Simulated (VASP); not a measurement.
# ZrOF2 (P4/mmm) in VASP: single point with PBE

Aim: the single point of ZrOF2 with PBE.

All numbers are computed with VASP 6.6.1; they aren't measurements. Logs are shortened: lines on timing, memory, paths and dates and some standing lists are left out, and cuts for length are marked.

## (1) The cell of the first run

It takes space group P4/mmm (No. 123, tetragonal). Conventional cell: a = 3.986 Å, b = 3.986 Å, c = 3.801 Å, α = 90.00°, β = 90.00°, γ = 90.00°. Within 2.6 Å of Zr (site symmetry 4/mmm) lie 4 F at 1.99 Å. Within 3.6 Å of O (site symmetry 4/mmm) lie 8 F at 2.75 Å and 8 Zr at 3.40 Å. F (site symmetry mmm) has 2 Zr at 1.99 Å within 2.6 Å.

The cell was generated, and may not be a known phase.

## (2) Single point, PBE, collinear spin

INCAR

```
  PREC = Accurate
  ENCUT = 600
  EDIFF = 1E-6
  ISMEAR = 0
  SIGMA = 0.1
  LREAL = F
  LASPH = T
  NELM = 200
  ALGO = Normal
  ISIF = 2
  LWAVE = F
  LCHARG = F
  ISPIN = 2
  MAGMOM = 1 0 0 0
  LORBIT = 11
  LMAXMIX = 4
  GGA = PE
  NBANDS = 28
  GGA_COMPAT = F
```

KPOINTS

```
Automatic mesh
0
Gamma
  4 4 4
```

POSCAR

```
ZrOF2
1.0
    3.9859582156      0.0000000000      0.0000000000
    0.0000000000      3.9859582156      0.0000000000
    0.0000000000      0.0000000000      3.8014662577
Zr O F
1 1 2
Direct
    0.5000000000      0.5000000000      0.5000000000
    0.0000000000      0.0000000000      0.0000000000
    0.5000000000      0.0000000000      0.5000000000
    0.0000000000      0.5000000000      0.5000000000
```

Potentials or basis: VASP PAW PBE potentials, release 64 (Zr_sv, O, F).

Started as:

```
cat potpaw_PBE.64/Zr_sv/POTCAR potpaw_PBE.64/O/POTCAR potpaw_PBE.64/F/POTCAR > POTCAR
mpirun -np 1 vasp_std > vasp.out
```

OUTCAR:

```text
PREC = Accurate
   ENCUT = 600
   EDIFF = 1E-6
   ISMEAR = 0
   LREAL = F
   LASPH = T
   NELM = 200
   ISIF = 2
   ISPIN = 2
   LORBIT = 11
   GGA = PE

 ion  position               nearest neighbor table
   1  0.500  0.500  0.500-   3 1.99   4 1.99   3 1.99   4 1.99
   2  0.000  0.000  0.000-
   3  0.500  0.000  0.500-   1 1.99   1 1.99
   4  0.000  0.500  0.500-   1 1.99   1 1.99

  LATTYP: Found a simple tetragonal cell.
 ALAT       =     3.9859582156
 C/A-ratio  =     0.9537145279

  Lattice vectors:

 A1 = (   3.9859582156,   0.0000000000,   0.0000000000)
 A2 = (   0.0000000000,   3.9859582156,   0.0000000000)
 A3 = (   0.0000000000,   0.0000000000,   3.8014662577)

Analysis of symmetry for initial positions (statically):
=====================================================================
 Subroutine PRICEL returns:
 Original cell was already a primitive cell.

 Routine SETGRP: Setting up the symmetry group for a
 simple tetragonal supercell.

 Subroutine GETGRP returns: Found 16 space group operations
 (whereof 16 operations were pure point group operations)
 out of a pool of 16 trial point group operations.

The static configuration has the point symmetry D_4h.

Analysis of symmetry for dynamics (positions and initial velocities):
=====================================================================
 Subroutine PRICEL returns:
 Original cell was already a primitive cell.

 Routine SETGRP: Setting up the symmetry group for a
 simple tetragonal supercell.

 Subroutine GETGRP returns: Found 16 space group operations
 (whereof 16 operations were pure point group operations)
 out of a pool of 16 trial point group operations.

The dynamic configuration has the point symmetry D_4h.

Analysis of structural, dynamic, and magnetic symmetry:
=====================================================================
 Subroutine PRICEL returns:
 Original cell was already a primitive cell.

 Routine SETGRP: Setting up the symmetry group for a
 simple tetragonal supercell.

 Subroutine GETGRP returns: Found 16 space group operations
 (whereof 16 operations were pure point group operations)
 out of a pool of 16 trial point group operations.

The overall configuration has the point symmetry D_4h.

 Subroutine INISYM returns: Found 16 space group operations
 (whereof 16 operations are pure point group operations),
 and found     1 'primitive' translations

----------------------------------------------------------------------------------------

                                     Primitive cell

  volume of cell :      60.3972

  direct lattice vectors                    reciprocal lattice vectors
     3.985958216  0.000000000  0.000000000     0.250880703  0.000000000  0.000000000
     0.000000000  3.985958216  0.000000000     0.000000000  0.250880703  0.000000000
     0.000000000  0.000000000  3.801466258     0.000000000  0.000000000  0.263056393

  length of vectors
     3.985958216  3.985958216  3.801466258     0.250880703  0.250880703  0.263056393

  position of ions in fractional coordinates (direct lattice)
     0.500000000  0.500000000  0.500000000
     0.000000000  0.000000000  0.000000000
     0.500000000  0.000000000  0.500000000
     0.000000000  0.500000000  0.500000000

  ion indices of the primitive-cell ions
   primitive index   ion index
                 1           1
                 2           2
                 3           3
                 4           4

----------------------------------------------------------------------------------------

 KPOINTS: Automatic mesh

Automatic generation of k-mesh.
 Grid dimensions read from file:
 generate k-points for:    4    4    4

 Generating k-lattice:

  Cartesian coordinates                     Fractional coordinates (reciprocal lattice)
     0.062720176  0.000000000  0.000000000     0.250000000  0.000000000  0.000000000
     0.000000000  0.062720176  0.000000000     0.000000000  0.250000000  0.000000000
     0.000000000  0.000000000  0.065764098     0.000000000  0.000000000  0.250000000

  Length of vectors
     0.062720176  0.062720176  0.065764098

  Shift w.r.t. Gamma in fractional coordinates (k-lattice)
     0.000000000  0.000000000  0.000000000

 Subroutine IBZKPT returns following result:
 ===========================================

 Found     18 irreducible k-points:

 Following reciprocal coordinates:
            Coordinates               Weight
  0.000000  0.000000  0.000000      1.000000
  0.250000  0.000000  0.000000      4.000000
  0.500000  0.000000  0.000000      2.000000
  0.250000  0.250000  0.000000      4.000000
  0.500000  0.250000  0.000000      4.000000
  0.500000  0.500000  0.000000      1.000000
[... 10 lines left out ...]
  0.500000  0.250000  0.500000      4.000000
  0.500000  0.500000  0.500000      1.000000
   k-points           NKPTS =     18   k-points in BZ     NKDIM =     18   number of bands    NBANDS=     28
   number of dos      NEDOS =    301   number of ions     NIONS =      4
   total plane-waves  NPLWV =  30720
   dimension x,y,z NGX =    32 NGY =   32 NGZ =   30
   dimension x,y,z NGXF=    64 NGYF=   64 NGZF=   60
   ions per type =               1   1   2
   NGX,Y,Z   is equivalent  to a cutoff of  13.35, 13.35, 13.12 a.u.
   NGXF,Y,Z  is equivalent  to a cutoff of  26.69, 26.69, 26.24 a.u.
 SYSTEM =  unknown system
   PREC   = accura    normal or accurate (medium, high low for compatibility)
   ISTART =      0    job   : 0-new  1-cont  2-samecut
   ICHARG =      2    charge: 1-file 2-atom 10-const
   ISPIN  =      2    spin polarized calculation?
   LNONCOLLINEAR =      F non collinear calculations
   LSORBIT =      F    spin-orbit coupling
   LASPH  =      T    aspherical Exc in radial PAW
   ENCUT  =  600.0 eV  44.10 Ry    6.64 a.u.   7.96  7.96  7.59*2*pi/ulx,y,z
   NELM   =    200;   NELMIN=  2; NELMDL= -5     # of ELM steps
   EDIFF  = 0.1E-05   stopping-criterion for ELM
   LREAL  =      F    real-space projection
   EDIFFG = 0.1E-04   stopping-criterion for IOM
   NSW    =      0    number of steps for IOM
   IBRION =     -1    ionic relax: 0-MD 1-quasi-New 2-CG
   NFREE  =      0    steps in history (QN), initial steepest desc. (CG)
   ISIF   =      2    stress and relaxation
   ISYM   =      2    0-nonsym 1-usesym 2-fastsym
   POTIM  = 0.5000    time-step for ionic-motion
   TEBEG  =    0.0;   TEEND  =   0.0 temperature during run
   PSTRESS=    0.0 pullay stress
   NELECT =      32.0000    total number of electrons
   NUPDOWN=      -1.0000    fix difference up-down
   EMIN   =  10.00;   EMAX   =-10.00  energy-range for DOS
   EFERMI =   0.00;   METHOD = LEGACY
   ISMEAR =     0;   SIGMA  =   0.10  broadening in eV -4-tet -1-fermi 0-gaus
   EFERMI_NEDOS =   21; number of points for ismear=-14 and -15
   IALGO  =     38    algorithm
   IMIX   =      4    mixing-type and parameters
     AMIX     =   0.40;   BMIX     =  1.00
     AMIX_MAG =   1.60;   BMIX_MAG =  1.00
  volume/ion in A,a.u.               =      15.10       101.90
  Fermi-wavevector in a.u.,A,eV,Ry     =   1.324705  2.503330 23.876105  1.754844
  Thomas-Fermi vector in A             =   2.454220
   LORBIT       =     11    0 simple, 1 ext, 2 COOP (PROOUT), +10 PAW based schemes
   GGA     = PE    functional components
   LHFCALC =     F    Hartree Fock is set to
   AEXX    =    0.0000 exact exchange contribution
   IVDW    =     0    specifies the selected vdW correction
   LEPSILON=     F    determine dielectric tensor
   LRPA    =     F    only Hartree local field effects (RPA)
 spin polarized calculation
 Gauss-broadening in eV      SIGMA  =   0.10
  energy-cutoff  :      600.00
  volume of cell :       60.40
 maximum number of plane-waves:      2040
 NGX is ok and might be reduce to    32

 number of electron      32.0000015 magnetization       0.0737734

 number of electron      32.0000017 magnetization      -0.5238979

 Free energy of the ion-electron system (eV)
  ---------------------------------------------------
  ext. energy  EPLUGINS =         0.00000000
  ---------------------------------------------------
  free energy    TOTEN  =       -24.20933854 eV

  energy without entropy =      -24.18829514  energy(sigma->0) =      -24.19881684

 E-fermi :   3.8956     XC(G=0):  -9.6585

 val. band max:        3.8926227125   @ k =   0.5000   0.5000   0.0000
 cond. band min:       3.9200181872   @ k =   0.5000   0.2500   0.2500
 fundamental gap:      0.0273954747
 Fermi energy:         3.8955680570

 spin component 1

 k-point     1 :       0.0000    0.0000    0.0000
  band No.  band energies     occupation
      1     -47.5946      1.00000
      2     -25.7786      1.00000
      3     -25.7786      1.00000
      4     -25.3594      1.00000
      5     -22.2492      1.00000
      6     -22.2339      1.00000
[... 20 lines left out ...]
     27      16.9581      0.00000
[... 504 lines left out ...]
      5     -20.3935      1.00000
      6     -20.3935      1.00000
[... 20 lines left out ...]
     27      15.9787      0.00000
     28      15.9787      0.00000
 Fermi energy:         3.8955680570

 spin component 2

 k-point     1 :       0.0000    0.0000    0.0000
  band No.  band energies     occupation
      1     -47.5244      1.00000
      2     -25.7131      1.00000
      3     -25.7131      1.00000
      4     -25.2445      1.00000
      5     -22.2587      1.00000
      6     -22.2441      1.00000
[... 20 lines left out ...]
     27      16.9830      0.00000
[... 505 lines left out ...]
      6     -20.3862      1.00000
[... 20 lines left out ...]
     27      15.9723      0.00000
     28      15.9723      0.00000

------------------------ aborting loop because EDIFF is reached ----------------------------------------

  FORCE on cell =-STRESS in cart. coord.  units (eV):
  Direction    XX          YY          ZZ          XY          YZ          ZX
  --------------------------------------------------------------------------------------
  -------------------------------------------------------------------------------------
  Total        1.3394844      1.3394844     -0.9741112      0.0000000      0.0000000      0.0000000
  in kB       35.5329794     35.5329794    -25.8405948      0.0000000      0.0000000      0.0000000
  external PRESSURE =      15.0751213 kB  Pullay stress =       0.0000000 kB

 VOLUME and BASIS-vectors are now :
 -----------------------------------------------------------------------------
  energy-cutoff  :      600.00
  volume of cell :       60.40
      direct lattice vectors                 reciprocal lattice vectors
     3.985958216  0.000000000  0.000000000     0.250880703  0.000000000  0.000000000
     0.000000000  3.985958216  0.000000000     0.000000000  0.250880703  0.000000000
     0.000000000  0.000000000  3.801466258     0.000000000  0.000000000  0.263056393

 POSITION                                       TOTAL-FORCE (eV/Angst)
 -----------------------------------------------------------------------------------
      1.99298      1.99298      1.90073         0.000000      0.000000      0.000000
      0.00000      0.00000      0.00000         0.000000      0.000000      0.000000
      1.99298      0.00000      1.90073         0.000000      0.000000      0.000000
      0.00000      1.99298      1.90073         0.000000      0.000000      0.000000
 -----------------------------------------------------------------------------------
    total drift:                                0.000000      0.000000     -0.000000

  FREE ENERGIE OF THE ION-ELECTRON SYSTEM (eV)
  ---------------------------------------------------
  free  energy   TOTEN  =       -24.2093385390 eV

  energy  without entropy=      -24.1882951404  energy(sigma->0) =      -24.19881684

 total charge

# of ion       s       p       d       tot
------------------------------------------
    1        2.172   6.024   1.296   9.492
    2        1.589   3.152   0.000   4.741
    3        1.743   4.408   0.000   6.152
    4        1.743   4.408   0.000   6.152
--------------------------------------------------
tot          7.247  17.993   1.296  26.537

 magnetization (x)

# of ion       s       p       d       tot
------------------------------------------
    1        0.008   0.002   0.094   0.105
    2       -0.006  -0.550   0.000  -0.556
    3        0.000  -0.007   0.000  -0.007
    4        0.000  -0.007   0.000  -0.007
--------------------------------------------------
tot          0.002  -0.562   0.094  -0.466
```

It took 5.3 min on 1 thread of Intel Xeon 8481C, shared host; peak memory 0.23 GiB.

What came out:

- Free energy: -24.2093 eV
- Pressure: 1.5 GPa
- Net moment: -0.52 μB per cell
- Site moments: Zr +0.10; O -0.56; F -0.01 μB
- Valence electrons inside the program's atomic spheres: Zr 9.49; O 4.74; F 6.15

Caveat: the k points lie up to 0.41 Å⁻¹ apart; a moment this small can come from the mesh or the smearing.
